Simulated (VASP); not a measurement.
Write the native input for VASP 6.6.1 that does the following.

* Task: single point
* Functional: PBE
* Potentials or basis: VASP PAW PBE potentials, release 64 (Cd)
* Cutoff: 520 eV
* k mesh: 18 × 18 × 18
* Occupations: gaussian, width 0.15 eV
* Spin: no spin polarisation
* Dipole correction: no
* Further INCAR settings: ALGO = Fast; EDIFF = 1e-07; NBANDS = 12

The structure of Cd lies in POSCAR:

```
Cd
1.0
    0.0000000000      2.3519536840      2.0153891118
    2.3519536840      0.0000000000      2.0153891118
    2.3519536840      2.3519536840      0.0000000000
Cd
1
Direct
    0.0000000000      0.0000000000      0.0000000000
```

These files were run (other wordings do the same):

INCAR

```
SYSTEM = Cd
PREC     = Accurate       ! precision mode
ENCUT    = 520            ! plane-wave cutoff, eV
EDIFF    = 1E-7           ! SCF threshold, eV
ISMEAR   = 0              ! smearing method
SIGMA    = 0.15           ! smearing width, eV
LREAL    = .False.        ! projectors in reciprocal space
LASPH    = .True.         ! aspherical terms in the spheres
NELM     = 60             ! most SCF steps
ALGO     = Fast           ! electronic algorithm
ISIF     = 2              ! what is computed and relaxed
LWAVE    = .False.        ! write WAVECAR
LCHARG   = .False.        ! write CHGCAR
GGA      = PE             ! functional
NBANDS   = 12             ! bands
```

KPOINTS

```
regular mesh
0
Gamma
  18 18 18
  0 0 0
```

Potentials or basis: VASP PAW PBE potentials, release 64 (Cd).

The run is started by

```console
$ cat potpaw_PBE.64/Cd/POTCAR > POTCAR
$ mpirun -np 1 vasp_std > vasp.out
```

Results of the run:

| Item | Value |
| --- | --- |
| Pressure | 1.7 GPa |
| Band gap on the k mesh | zero (bands 6 and 7 overlap by 3.29 eV) |

Run time: 2.8 min on 1 thread of AMD EPYC 7R13 (shared host), peak memory 0.24 GiB.
